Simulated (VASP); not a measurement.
Runs of VASP 6.6.1 on Fe. The structure is that of space group Im-3m (No. 229), or close to it. The cells are those of the table. 

```tsv
spin	cell	k mesh	gap on the mesh (eV)	pressure (GPa)	moment (μB)
non-collinear, typed start, SOC	a = 2.792 Å, 2 atoms	11 × 11 × 11	-	9.5	4.28
collinear, antiferromagnetic start	a = 2.792 Å, 2 atoms	18 × 18 × 18	none	0.0	0.00
collinear, ferromagnetic start	a = 2.754 Å, 2 atoms	18 × 18 × 18	none	19.6	(a)
collinear, ferromagnetic start	a = 2.792 Å, 2 atoms	18 × 18 × 18	none	(c)	(b)
```

Alike in all rows: task single point; level PBE; potentials or basis VASP PAW PBE potentials, release 64 (Fe); cutoff (eV) 600; smearing fermi-dirac 0.05 eV.

Task: Fill in the values left out.

Result: (a) 4.12; (b) 4.23; (c) 9.0.

Caveats: the cell stands under pressure (at least some runs); the antiferromagnetic order is the one typed at the start, and another may lie lower (at least some runs).

A gap of «none» marks levels without a gap at the run's occupations.

Wall time of the runs with 2 atoms in the input: PBE single point (3 runs), 2.4 to 3.5 min each; PBE single point with spin-orbit coupling, 8.3 min. They ran on one MPI rank of virtual AMD Turin. Each time covers all that its run computed. The hosts were shared, so the times are rough.
